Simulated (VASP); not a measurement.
Al16BO24 (a cell with a defect), 41 atoms in the cell. The cell holds a defect, 41 atoms: a = 5.181 Å, b = 10.361 Å, c = 10.361 Å, α = 55.29°, β = 55.29°, γ = 55.29°. 

```yaml
Program: VASP 6.6.1
Task: single point
Functional: PBE
Potentials_or_basis: VASP PAW PBE potentials, release 64 (Al, O, B)
Cutoff: 520 eV
k_mesh: 1 × 1 × 1, shifted
Occupations: fermi-dirac, width 0.01 eV
Spin: no spin polarisation
Dipole_correction: no
Charge: 1
Further_INCAR_settings: LREAL = Auto; ALGO = Normal; EDIFF = 1e-06; NBANDS = 124; NELECT = 194.0
```

Potentials or basis: VASP PAW PBE potentials, release 64 (Al, O, B).

Launch:

```sh
$ cat potpaw_PBE.64/Al/POTCAR potpaw_PBE.64/O/POTCAR potpaw_PBE.64/B/POTCAR > POTCAR
$ mpirun -np 1 vasp_std > vasp.out
```

Hardware: 1 thread of Intel Xeon 8481C, on a shared host.

Estimate the wall time of this run.

Wall time 2.4 min on 1 thread of Intel Xeon 8481C, with other jobs on the host, peak memory 0.53 GiB. Counts: scf iterations 16, k points 1.
